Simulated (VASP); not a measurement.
A run of VASP 6.6.1 is set up as follows.

POSCAR

```
B4Au
1.0
    3.1479110000      0.0036770000     -3.5088380000
   -1.6264610000      2.7211720000     -0.0496790000
    3.3615270000     -0.0016040000      3.6993930000
B Au
4 1
Direct
    0.4124090000      0.6775250000      0.8950690000
    0.9154720000      0.6782230000      0.4107920000
    0.0808900000      0.3155390000      0.5889040000
    0.5785790000      0.3144160000      0.0829960000
    0.0057440000      0.9930220000      0.9944270000
```

INCAR.step1

```
PREC = Accurate ; ENCUT = 460
ISMEAR = -1 ; SIGMA = 0.1
LREAL = F ; LASPH = T
NELM = 120 ; NBANDS = 20
GGA = PE ; ALGO = Normal
EDIFF = 1E-5 ; LWAVE = T
LCHARG = F ; GGA_COMPAT = F
```

File INCAR.step2:

```
PREC = Accurate ; ENCUT = 460
EDIFF = 1E-6 ; ISMEAR = -1
SIGMA = 0.1 ; LREAL = F
LASPH = T ; NELM = 120
ALGO = Normal ; ISIF = 2
LWAVE = F ; LCHARG = F
METAGGA = R2SCAN ; LMIXTAU = T
NBANDS = 20 ; ISTART = 1
GGA_COMPAT = F
```

The input KPOINTS:

```
Automatic mesh
0
Gamma
  4 7 4
  0 0.5 0
```

Potentials or basis: VASP PAW PBE potentials, release 64 (B, Au).

Launch:

```bash
$ cat potpaw_PBE.64/B/POTCAR potpaw_PBE.64/Au/POTCAR > POTCAR
$ cp INCAR.step1 INCAR
$ mpirun -np 1 vasp_std > vasp.out
$ cp INCAR.step2 INCAR
$ mpirun -np 1 vasp_std > vasp.out
```

**Question.** Predict the largest force.

**Answer.** 1.354 eV/Å.

**Question.** Predict the pressure.

**Answer.** -16.6 GPa.

**Question.** Estimate the band gap on the k mesh.

**Answer.** Zero (an odd number of electrons rules out a gap without spin polarisation).

Forces in eV/Å, atoms in the order of the input:
```
B   -0.456 -0.247 -0.111
B   -1.089 -0.541  0.596
B    0.556  0.301 -0.810
B    1.036  0.485 -0.007
Au  -0.047  0.001  0.332
```

Caveat: the k points lie up to 0.36 Å⁻¹ apart, too coarse for converged energies and pressures of a metal; the PAW data sets were made with another functional, which shifts forces and pressure a little; spin-orbit coupling is left out, which moves the levels of the heavy elements; an odd number of electrons without spin polarisation forces a metal; a magnetic or distorted state may lie lower.

The r2SCAN single point behind this (5 atoms in its input) needed 2.4 min of wall time on one MPI rank of Intel Xeon Platinum 8259CL (Skylake/Cascade Lake). The host was shared with other jobs, which can slow a run.
